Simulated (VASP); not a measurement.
Crystal: TiTe.

```
Ti Te
1.0
     0.00000    3.31060    3.31060
     3.31060    0.00000    3.31060
     3.31060    3.31060    0.00000
Ti Te
1 1
Direct
  0.00000 0.00000 0.00000
  0.25000 0.25000 0.25000
```

Base run:

| Item | Value |
| --- | --- |
| Program | VASP 6.6.1 |
| Functional | r2SCAN |
| Potentials or basis | VASP PAW PBE potentials, release 64 (Ti_sv, Te) |
| Cutoff | 550 eV |
| k mesh | 7 × 7 × 7 |
| Occupations | fermi-dirac, width 0.05 eV |
| Spin | no spin polarisation |
| Hubbard terms | Ti d U = 2.0 eV |

Its results: band gap on the k mesh zero (bands 9 and 10 overlap by 0.45 eV); pressure -6.6 GPa.

**Question.** The run is repeated on the same cell with these changes: hubbard terms from Ti d U = 2.0 eV to none; dispersion from none to D3(BJ). What comes out?

**Answer.** Band gap on the k mesh zero (bands 9 and 10 overlap by 0.21 eV); pressure -7.8 GPa.

Several settings changed at once.

Caveats: the cell stands under tension; the PAW data sets were made with another functional, which shifts forces and pressure a little; spin-orbit coupling is left out, which moves the levels of the heavy elements; U without spin polarisation on a metal has little footing (at least some runs); the U is typed as a test and isn't derived for this compound (at least some runs); three body term missing (at least some runs).

Wall times with 2 atoms in the input: r2SCAN+D3(BJ) single point, 98 s on one MPI rank of Intel Xeon (Emerald Rapids); r2SCAN+U single point, 2.1 min on one MPI rank of Intel Xeon 8481C. Launch command: `mpirun -np 1 vasp_std > vasp.out`. The times give a sense of scale, and aren't a controlled comparison. The hosts were shared, so the times are rough.
